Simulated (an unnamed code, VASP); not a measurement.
## ZrBr in VASP and in the unnamed code

The input INCAR:

```
ALGO     = Normal         # electronic algorithm
EDIFF    = 1E-6           # SCF threshold, eV
ENCUT    = 520            # plane-wave cutoff, eV
GGA      = CA             # functional
ISIF     = 2              # what is computed and relaxed
ISMEAR   = -1             # smearing method
LASPH    = T              # aspherical terms in the spheres
LCHARG   = F              # write CHGCAR
LREAL    = F              # projectors in reciprocal space
LWAVE    = F              # write WAVECAR
NBANDS   = 27             # bands
NELM     = 100            # most SCF steps
PREC     = Accurate       # precision mode
SIGMA    = 0.02           # smearing width, eV
```

Contents of KPOINTS:

```
k-points
0
Gamma
  10 10 10
```

File POSCAR:

```
ZrBr
1.0
    1.7278788722      0.9975913320      9.2305385518
   -1.7278788722      0.9975913320      9.2305385518
    0.0000000000     -1.9951826639      9.2305385518
Zr Br
2 2
Direct
    0.2092000000      0.2092000000      0.2092000000
    0.7908000000      0.7908000000      0.7908000000
    0.3917000000      0.3917000000      0.3917000000
    0.6083000000      0.6083000000      0.6083000000
```

Input for the unnamed code:

```yaml
crystal:
  lattice:
    - [1.7278788722, 0.997591332, 9.2305385518]
    - [-1.7278788722, 0.997591332, 9.2305385518]
    - [0.0, -1.9951826639, 9.2305385518]
  atoms:
    - { symbol: Zr, position: [0.2092, 0.2092, 0.2092] }
    - { symbol: Zr, position: [0.7908, 0.7908, 0.7908] }
    - { symbol: Br, position: [0.3917, 0.3917, 0.3917] }
    - { symbol: Br, position: [0.6083, 0.6083, 0.6083] }
kpoints:
  mp_grid: { grid: [10, 10, 10] }
  band_path:
    path:
      - [0.0, 0.0, 0.0]
      - [0.5, 0.5, 0.5]
      - [0.8255465159, 0.1744534841, 0.5]
      - [0.5, -0.1744534841, 0.1744534841]
      - [0.5, 0.0, 0.0]
      - [0.0, 0.0, 0.0]
      - [0.3372267421, -0.3372267421, 0.0]
      - [0.6627732579, 0.0, 0.3372267421]
      - [0.5, 0.0, 0.5]
    npoints: 5
scf:
  occupations: { method: fermi_dirac, width: 0.02 }
hamiltonian:
  xc: lda
  pseudopotentials: { kind: all_electron, lapw: { basis_error: 0.0005 } }
output:
  forces: true
  stress: true
  eigenvalues: true
```

Change from the starting cell: volume scaled by 0.96.

Alike in both runs: task single point; functional LDA; k mesh 10 × 10 × 10; occupations fermi-dirac, width 0.02 eV; no spin polarisation.

```csv
,VASP,unnamed code
version,VASP 6.6.1,unnamed code
potentials or method,"VASP PAW LDA potentials, release 64 (Zr_sv, Br), cutoff 520 eV","all-electron LAPW, scalar-relativistic"
```

|  | VASP | unnamed code | unnamed code less VASP |
| --- | --- | --- | --- |
| pressure (GPa) | 0.2 | 0.1 | -0.14 |
| traceless stress, the component that is largest in VASP (GPa) | 0.34 | 0.31 | -0.027 |
| rms of the force components (eV/Å) | 0.231 | 0.225 | -0.0066 |

LDA's correlation is that of Perdew and Zunger in VASP and of Perdew and Wang (1992) in the unnamed code. Atom by atom the forces differ by 0.010 eV/Å (rms over components). The unnamed code ran all-electron here, and VASP with PAW potentials.

Time and hardware:

- unnamed code: 226 s of wall time on 1 thread of an Arm Neoverse V1, started by `dft run input.yaml --threads 1 --pin off --max-ram 4096MiB --backend cpu --events-out ev --progress --plain --runs-dir out`.

Each time is that of a single run on a shared host, so it is rough. A run may also have computed things that aren't shown. The unnamed code was a development build. These times show the scale of the cost.
